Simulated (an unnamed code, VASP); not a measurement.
**Two plane-wave programs on CdTeH2**

```
Cd Te H
1.0
     4.67955    0.00000    0.00000
    -2.33977    4.05261    0.00000
     0.00000    0.00000   18.52995
Cd Te H
1 1 2
Direct
  0.33333 0.66667 0.24447
  0.66667 0.33333 0.21587
  0.90778 0.09222 0.26875
  0.09222 0.90778 0.26875
```

Alike in both runs: task single point; functional PBE; dispersion D3(BJ); k mesh 6 × 6 × 1; occupations gaussian, width 0.05 eV; no spin polarisation.

|  | VASP | unnamed code |
| --- | --- | --- |
| version | VASP 6.6.1 | unnamed code |
| potentials or method | VASP PAW PBE potentials, release 64 (Cd, Te, H), cutoff 400 eV | scalar-relativistic, plane waves, PAW |
| valence electrons in the cell | 20 | 38 |

```csv
,VASP,unnamed code,unnamed code less VASP
gap on the k mesh at the Fermi level (eV),0.18,0.19,+0.007
least direct gap on the mesh (eV),0.95,0.96,+0.007
rms of the force components (eV/Å),0.966,0.963,-0.0035
```

Atom by atom the forces differ by 0.007 eV/Å (rms over components). VASP's potentials hold 20 valence electrons a cell and the unnamed code's 38, so a difference there can come from the potentials and not from the codes.

Spin-orbit coupling is off throughout.

Time and hardware:

|  | VASP | unnamed code |
| --- | --- | --- |
| wall time | not given | 9.4 s |
| run on | 1 core | 1 thread |
| processor | AMD EPYC 9R45 (Zen 5) | Intel Xeon Platinum 8259CL (Skylake/Cascade Lake) |
| launch command | `mpirun -np 1 vasp_std > vasp.out` | `dft run input.yaml --threads 1 --pin off --max-ram 3072MiB --backend cpu --events-out ev --progress --plain --runs-dir out` |

Each time is that of a single run on a shared host, so it is rough. A time includes anything else that the run computed. The unnamed code was a development build. These times show the scale of the cost.
